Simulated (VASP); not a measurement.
# GdO (F-43m) in VASP: further runs

GdO is run at these levels: PBE, RPBE; tasks: single point.

Program: VASP 6.6.1. These are calculated values, not measurements. Logs are shortened: lines on timing, memory, paths and dates and some standing lists are left out, and cuts for length are marked.

## (1) The cell of the first run

Symmetry: F-43m, No. 216, cubic system. Conventional cell: a = 5.400 Å, b = 5.400 Å, c = 5.400 Å, α = 90.00°, β = 90.00°, γ = 90.00°. Within 3.1 Å of Gd (site symmetry -43m) lie 4 O at 2.34 Å. Within 3.1 Å of O (site symmetry -43m) lie 4 Gd at 2.34 Å.

## (2) Single point, PBE, collinear spin, ferromagnetic start

File INCAR:

```
PREC     = Accurate       # precision mode
ENCUT    = 520            # plane-wave cutoff, eV
EDIFF    = 1E-6           # SCF threshold, eV
ISMEAR   = -1             # smearing method
SIGMA    = 0.03           # smearing width, eV
LREAL    = F              # projectors in reciprocal space
LASPH    = T              # aspherical terms in the spheres
NELM     = 150            # most SCF steps
ALGO     = Normal         # electronic algorithm
ISIF     = 2              # what is computed and relaxed
LWAVE    = F              # write WAVECAR
LCHARG   = F              # write CHGCAR
ISPIN    = 2              # spin polarisation
MAGMOM   = 7 0            # initial moments
LORBIT   = 11             # projections on sites
LMAXMIX  = 6              # l up to which the mixer works
GGA      = PE             # functional
NBANDS   = 23             # bands
```

File KPOINTS:

```
regular mesh
0
Gamma
  12 12 12
```

File POSCAR:

```
GdO
1.0
    0.0000000000      2.7000000000      2.7000000000
    2.7000000000      0.0000000000      2.7000000000
    2.7000000000      2.7000000000      0.0000000000
Gd O
1 1
Direct
    0.0000000000      0.0000000000      0.0000000000
    0.2500000000      0.2500000000      0.2500000000
```

Potentials or basis: VASP PAW PBE potentials, release 64 (Gd, O).

Launch:

```sh
$ cat potpaw_PBE.64/Gd/POTCAR potpaw_PBE.64/O/POTCAR > POTCAR
$ mpirun -np 1 vasp_std > vasp.out
```

OUTCAR:

```text
PREC = Accurate
   ENCUT = 520
   EDIFF = 1E-6
   ISMEAR = -1
   LREAL = F
   LASPH = T
   NELM = 150
   ISIF = 2
   ISPIN = 2
   LORBIT = 11
   GGA = PE

 ion  position               nearest neighbor table
   1  0.000  0.000  0.000-   2 2.34   2 2.34   2 2.34   2 2.34
   2  0.250  0.250  0.250-   1 2.34   1 2.34   1 2.34   1 2.34

  LATTYP: Found a face centered cubic cell.
 ALAT       =     5.4000000000

  Lattice vectors:

 A1 = (   0.0000000000,   2.7000000000,   2.7000000000)
 A2 = (   2.7000000000,   0.0000000000,   2.7000000000)
 A3 = (   2.7000000000,   2.7000000000,   0.0000000000)

Analysis of symmetry for initial positions (statically):
=====================================================================
 Subroutine PRICEL returns:
 Original cell was already a primitive cell.

 Routine SETGRP: Setting up the symmetry group for a
 face centered cubic supercell.

 Subroutine GETGRP returns: Found 24 space group operations
 (whereof 24 operations were pure point group operations)
 out of a pool of 48 trial point group operations.

The static configuration has the point symmetry T_d .

Analysis of symmetry for dynamics (positions and initial velocities):
=====================================================================
 Subroutine PRICEL returns:
 Original cell was already a primitive cell.

 Routine SETGRP: Setting up the symmetry group for a
 face centered cubic supercell.

 Subroutine GETGRP returns: Found 24 space group operations
 (whereof 24 operations were pure point group operations)
 out of a pool of 48 trial point group operations.

The dynamic configuration has the point symmetry T_d .

Analysis of structural, dynamic, and magnetic symmetry:
=====================================================================
 Subroutine PRICEL returns:
 Original cell was already a primitive cell.

 Routine SETGRP: Setting up the symmetry group for a
 face centered cubic supercell.

 Subroutine GETGRP returns: Found 24 space group operations
 (whereof 24 operations were pure point group operations)
 out of a pool of 48 trial point group operations.

The overall configuration has the point symmetry T_d .

 Subroutine INISYM returns: Found 24 space group operations
 (whereof 24 operations are pure point group operations),
 and found     1 'primitive' translations

----------------------------------------------------------------------------------------

                                     Primitive cell

  volume of cell :      39.3660

  direct lattice vectors                    reciprocal lattice vectors
     0.000000000  2.700000000  2.700000000    -0.185185185  0.185185185  0.185185185
     2.700000000  0.000000000  2.700000000     0.185185185 -0.185185185  0.185185185
     2.700000000  2.700000000  0.000000000     0.185185185  0.185185185 -0.185185185

  length of vectors
     3.818376618  3.818376618  3.818376618     0.320750150  0.320750150  0.320750150

  position of ions in fractional coordinates (direct lattice)
     0.000000000  0.000000000  0.000000000
     0.250000000  0.250000000  0.250000000

  ion indices of the primitive-cell ions
   primitive index   ion index
                 1           1
                 2           2

----------------------------------------------------------------------------------------

 KPOINTS: regular mesh

Automatic generation of k-mesh.
 Grid dimensions read from file:
 generate k-points for:   12   12   12

 Generating k-lattice:

  Cartesian coordinates                     Fractional coordinates (reciprocal lattice)
    -0.015432099  0.015432099  0.015432099     0.083333333  0.000000000  0.000000000
     0.015432099 -0.015432099  0.015432099     0.000000000  0.083333333  0.000000000
     0.015432099  0.015432099 -0.015432099     0.000000000  0.000000000  0.083333333

  Length of vectors
     0.026729179  0.026729179  0.026729179

  Shift w.r.t. Gamma in fractional coordinates (k-lattice)
     0.000000000  0.000000000  0.000000000

 Subroutine IBZKPT returns following result:
 ===========================================

 Found     72 irreducible k-points:

 Following reciprocal coordinates:
            Coordinates               Weight
  0.000000  0.000000  0.000000      1.000000
  0.083333  0.000000  0.000000      8.000000
  0.166667  0.000000  0.000000      8.000000
  0.250000  0.000000  0.000000      8.000000
  0.333333  0.000000  0.000000      8.000000
  0.416667  0.000000  0.000000      8.000000
[... 16 lines left out ...]
  0.500000  0.166667  0.000000     24.000000
 -0.416667  0.166667  0.000000     24.000000
 [... further k-points ...]
   k-points           NKPTS =     72   k-points in BZ     NKDIM =     72   number of bands    NBANDS=     23
   number of dos      NEDOS =    301   number of ions     NIONS =      2
   total plane-waves  NPLWV =  21952
   dimension x,y,z NGX =    28 NGY =   28 NGZ =   28
   dimension x,y,z NGXF=    56 NGYF=   56 NGZF=   56
   ions per type =               1   1
   NGX,Y,Z   is equivalent  to a cutoff of  12.19, 12.19, 12.19 a.u.
   NGXF,Y,Z  is equivalent  to a cutoff of  24.38, 24.38, 24.38 a.u.
 SYSTEM =  unknown system
   PREC   = accura    normal or accurate (medium, high low for compatibility)
   ISTART =      0    job   : 0-new  1-cont  2-samecut
   ICHARG =      2    charge: 1-file 2-atom 10-const
   ISPIN  =      2    spin polarized calculation?
   LNONCOLLINEAR =      F non collinear calculations
   LSORBIT =      F    spin-orbit coupling
   LASPH  =      T    aspherical Exc in radial PAW
   ENCUT  =  520.0 eV  38.22 Ry    6.18 a.u.   7.10  7.10  7.10*2*pi/ulx,y,z
   NELM   =    150;   NELMIN=  2; NELMDL= -5     # of ELM steps
   EDIFF  = 0.1E-05   stopping-criterion for ELM
   LREAL  =      F    real-space projection
   EDIFFG = 0.1E-04   stopping-criterion for IOM
   NSW    =      0    number of steps for IOM
   IBRION =     -1    ionic relax: 0-MD 1-quasi-New 2-CG
   NFREE  =      0    steps in history (QN), initial steepest desc. (CG)
   ISIF   =      2    stress and relaxation
   ISYM   =      2    0-nonsym 1-usesym 2-fastsym
   POTIM  = 0.5000    time-step for ionic-motion
   TEBEG  =    0.0;   TEEND  =   0.0 temperature during run
   PSTRESS=    0.0 pullay stress
   NELECT =      24.0000    total number of electrons
   NUPDOWN=      -1.0000    fix difference up-down
   EMIN   =  10.00;   EMAX   =-10.00  energy-range for DOS
   EFERMI =   0.00;   METHOD = LEGACY
   ISMEAR =    -1;   SIGMA  =   0.03  broadening in eV -4-tet -1-fermi 0-gaus
   EFERMI_NEDOS =   21; number of points for ismear=-14 and -15
   IALGO  =     38    algorithm
   IMIX   =      4    mixing-type and parameters
     AMIX     =   0.40;   BMIX     =  1.00
     AMIX_MAG =   1.60;   BMIX_MAG =  1.00
  volume/ion in A,a.u.               =      19.68       132.83
  Fermi-wavevector in a.u.,A,eV,Ry     =   1.388156  2.623234 26.218100  1.926976
  Thomas-Fermi vector in A             =   2.512309
   LORBIT       =     11    0 simple, 1 ext, 2 COOP (PROOUT), +10 PAW based schemes
   GGA     = PE    functional components
   LHFCALC =     F    Hartree Fock is set to
   AEXX    =    0.0000 exact exchange contribution
   IVDW    =     0    specifies the selected vdW correction
   LEPSILON=     F    determine dielectric tensor
   LRPA    =     F    only Hartree local field effects (RPA)
 spin polarized calculation
  energy-cutoff  :      520.00
  volume of cell :       39.37
 maximum number of plane-waves:      1074
   NGX = 15   NGY = 15   NGZ = 15

 number of electron      23.9999989 magnetization       7.5747642

 Free energy of the ion-electron system (eV)
  ---------------------------------------------------
  ext. energy  EPLUGINS =         0.00000000
  ---------------------------------------------------
  free energy    TOTEN  =       -22.05064891 eV

  energy without entropy =      -22.04422710  energy(sigma->0) =      -22.04743801

 E-fermi :   4.1081     XC(G=0): -10.0847

 val. band max:        4.1024767345   @ k =   0.3333   0.2500   0.0833
 cond. band min:       4.1224124982   @ k =  -0.2500   0.1667   0.0000
 fundamental gap:      0.0199357637
 Fermi energy:         4.1080947032

 spin component 1

 k-point     1 :       0.0000    0.0000    0.0000
  band No.  band energies     occupation
      1     -41.4576      1.00000
      2     -18.7185      1.00000
      3     -18.7185      1.00000
      4     -18.7185      1.00000
      5     -15.3712      1.00000
      6      -1.8452      1.00000
[... 15 lines left out ...]
     22      15.2790      0.00000
     23      15.6326      0.00000
[... 575 lines left out ...]
      1     -41.4159      1.00000
      2     -19.5987      1.00000
      3     -18.9236      1.00000
      4     -18.8159      1.00000
      5     -14.5074      1.00000
      6      -1.7269      1.00000
[... 15 lines left out ...]
     22      11.7141      0.00000
     23      15.2631      0.00000

 [... further k-points ...]

 spin component 2

 k-point     1 :       0.0000    0.0000    0.0000
  band No.  band energies     occupation
      1     -38.2842      1.00000
      2     -16.3994      1.00000
      3     -16.3994      1.00000
      4     -16.3994      1.00000
      5     -15.3235      1.00000
      6      -1.4715      1.00000
[... 15 lines left out ...]
     22      16.4879      0.00000
     23      16.4894      0.00000
[... 575 lines left out ...]
      1     -38.2283      1.00000
      2     -17.9083      1.00000
      3     -16.6662      1.00000
      4     -16.5236      1.00000
      5     -13.8807      1.00000
      6      -1.2145      1.00000
[... 15 lines left out ...]
     22      13.0343      0.00000
     23      16.7243      0.00000

 [... further k-points ...]

------------------------ aborting loop because EDIFF is reached ----------------------------------------

  FORCE on cell =-STRESS in cart. coord.  units (eV):
  Direction    XX          YY          ZZ          XY          YZ          ZX
  --------------------------------------------------------------------------------------
  -------------------------------------------------------------------------------------
  Total       -0.1394590     -0.1394590     -0.1394590      0.0000000      0.0000000      0.0000000
  in kB       -5.6759158     -5.6759158     -5.6759158      0.0000000      0.0000000      0.0000000
  external PRESSURE =      -5.6759158 kB  Pullay stress =       0.0000000 kB

 VOLUME and BASIS-vectors are now :
 -----------------------------------------------------------------------------
  energy-cutoff  :      520.00
  volume of cell :       39.37
      direct lattice vectors                 reciprocal lattice vectors
     0.000000000  2.700000000  2.700000000    -0.185185185  0.185185185  0.185185185
     2.700000000  0.000000000  2.700000000     0.185185185 -0.185185185  0.185185185
     2.700000000  2.700000000  0.000000000     0.185185185  0.185185185 -0.185185185

 POSITION                                       TOTAL-FORCE (eV/Angst)
 -----------------------------------------------------------------------------------
      0.00000      0.00000      0.00000        -0.000000     -0.000000     -0.000000
      1.35000      1.35000      1.35000         0.000000      0.000000      0.000000
 -----------------------------------------------------------------------------------
    total drift:                                0.000000      0.000000     -0.000000

  FREE ENERGIE OF THE ION-ELECTRON SYSTEM (eV)
  ---------------------------------------------------
  free  energy   TOTEN  =       -22.0506489116 eV

  energy  without entropy=      -22.0442270991  energy(sigma->0) =      -22.04743801

 total charge

# of ion       s       p       d       f       tot
--------------------------------------------------
    1        2.033   5.634   0.476   7.068  15.211
    2        1.569   3.427   0.000   0.000   4.995
--------------------------------------------------
tot          3.602   9.061   0.476   7.068  20.206

 magnetization (x)

# of ion       s       p       d       f       tot
--------------------------------------------------
    1        0.001  -0.056   0.180   6.753   6.877
    2        0.003  -0.018   0.000   0.000  -0.016
--------------------------------------------------
tot          0.003  -0.074   0.180   6.753   6.862
```

Wall time 3.1 min (1 thread of Intel Xeon Platinum 8259CL at 2.50GHz (Skylake/Cascade Lake), shared host); peak memory 0.25 GiB.

What came out:

```
Free energy                                           : -22.0506 eV
Pressure                                              : -0.6 GPa
Net moment                                            : 7.57 μB per cell
Site moments                                          : Gd +6.88; O -0.02 μB
Valence electrons inside the program's atomic spheres : Gd 15.21; O 5.00
```

Levels at points of the mesh, in eV from the Fermi level:
Spin up:
| k point | band 12 | band 13 | band 14 | band 15 | band 16 | band 17 | band 18 | band 19 | band 20 | band 21 |
| --- | --- | --- | --- | --- | --- | --- | --- | --- | --- | --- |
| (0.00, 0.00, 0.00) | -4.85 | -4.70 | -4.70 | -4.70 | -2.21 | 2.56 | 2.56 | 4.49 | 4.49 | 4.49 |
| (0.50, 0.00, 0.00) | -4.84 | -4.63 | -4.57 | -4.57 | 0.19 | 2.43 | 2.43 | 2.97 | 4.60 | 4.60 |
| (0.50, 0.50, 0.00) | -4.89 | -4.65 | -4.17 | -4.17 | -0.89 | 1.01 | 4.13 | 4.63 | 4.63 | 7.20 |
Spin down:
| k point | band 5 | band 6 | band 7 | band 8 | band 9 | band 10 | band 11 | band 12 |
| --- | --- | --- | --- | --- | --- | --- | --- | --- |
| (0.00, 0.00, 0.00) | -19.43 | -5.58 | -5.58 | -5.58 | -1.42 | 0.38 | 0.38 | 0.38 |
| (0.50, 0.00, 0.00) | -18.15 | -5.18 | -5.18 | -5.16 | 0.09 | 0.27 | 0.42 | 0.42 |
| (0.50, 0.50, 0.00) | -17.80 | -6.11 | -4.49 | -4.49 | 0.23 | 0.29 | 0.39 | 0.41 |

Caveat: spin-orbit coupling is left out, which moves the levels of the heavy elements; a cell with one magnetic atom can't hold antiferromagnetic order, which such compounds often take; semilocal functionals describe open f shells poorly, which spoils levels, moments and volumes. The state reached can hang on the start; a lower one may exist.

(Continued in part 2 of 2.)
